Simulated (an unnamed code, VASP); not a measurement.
**Two plane-wave programs on LuIO**

Contents of INCAR:

```
SYSTEM = LuIO
PREC = Accurate
ENCUT = 600
EDIFF = 1E-6
ISMEAR = 0
SIGMA = 0.02
LREAL = .FALSE.
LASPH = .TRUE.
NELM = 100
ALGO = Normal
ISIF = 3
LWAVE = .FALSE.
LCHARG = .FALSE.
GGA = PS
IVDW = 12
IBRION = 2
NSW = 100
EDIFFG = -0.002
```

File KPOINTS:

```
regular mesh
0
G
  6 6 4
  0 0 0
```

The input POSCAR:

```
LuIO
1.0
    3.7914589655      0.0000000000      0.0000000000
    0.0000000000      3.7914589655      0.0000000000
    0.0000000000      0.0000000000      8.7292361789
Lu I O
2 2 2
Direct
    0.0000000000      0.5000000000      0.3773762405
    0.5000000000      0.0000000000      0.6226237595
    0.5000000000      0.0000000000      0.1677330126
    0.0000000000      0.5000000000      0.8322669874
    0.0000000000      0.0000000000      0.5000000000
    0.5000000000      0.5000000000      0.5000000000
```

Input for the unnamed code:

```yaml
crystal:
  lattice:
    - [3.7914589655, 0.0, 0.0]
    - [0.0, 3.7914589655, 0.0]
    - [0.0, 0.0, 8.7292361789]
  atoms:
    - { symbol: Lu, position: [0.0, 0.5, 0.3773762405] }
    - { symbol: Lu, position: [0.5, 0.0, 0.6226237595] }
    - { symbol: I, position: [0.5, 0.0, 0.1677330126] }
    - { symbol: I, position: [0.0, 0.5, 0.8322669874] }
    - { symbol: O, position: [0.0, 0.0, 0.5] }
    - { symbol: O, position: [0.5, 0.5, 0.5] }
basis:
  ecutwfc: 600.0
kpoints:
  mp_grid: { grid: [6, 6, 4] }
hamiltonian:
  xc: pbesol
  dispersion: d3bj
scf:
  occupations: { method: gaussian, width: 0.02 }
output:
  forces: true
  stress: true
  eigenvalues: true
  write_density: true
  write_potential: true
  elf: true
  volumetric_format: npy
relax:
  adjacent_minimum: "off"
  f_tol: 0.002
  max_steps: 80
  cell: { stress_tol: 0.02 }
```

Alike in both runs: task relaxation of cell and atoms; functional PBEsol; dispersion D3(BJ); k mesh 6 × 6 × 4; occupations gaussian, width 0.02 eV; no spin polarisation.

```csv
,VASP,unnamed code
version,VASP 6.6.1,unnamed code
potentials or method,"VASP PAW PBE potentials, release 64 (Lu, I, O)","scalar-relativistic, plane waves, PAW"
plane-wave cutoff (eV),600,600
valence electrons in the cell,76,96
```

|  | VASP | unnamed code | unnamed code less VASP |
| --- | --- | --- | --- |
| gap on the k mesh at the Fermi level, each at its own relaxed structure (eV) | 3.13 | 3.15 | +0.016 |
| relaxed volume (Å³/atom) | 20.97 | 20.91 | -0.051 |
| relaxed length of the cell vector where the two differ most in proportion (Å) | 3.798 | 3.791 | -0.0066 |

VASP's potentials were made for PBE, not for PBEsol. VASP's potentials hold 76 valence electrons a cell and the unnamed code's 96, so a difference there can come from the potentials and not from the codes.

Spin-orbit coupling is off throughout.

How long it took:

|  | unnamed code | VASP |
| --- | --- | --- |
| wall time | 51 s | not given |
| run on | 1 thread | 1 core |
| processor | Intel Xeon Platinum 8488C (Sapphire Rapids) | Intel Xeon 6975P-C (Granite Rapids) |
| launch command | `dft run input.yaml --threads 1 --pin off --max-ram 3072MiB --backend cpu --events-out ev --progress --plain --runs-dir out` | `mpirun -np 1 vasp_std > vasp.out` |

Each run was timed once on a shared host, so it is rough. The unnamed code's time covers its whole relaxation, of 2 steps. The unnamed code was a development build.
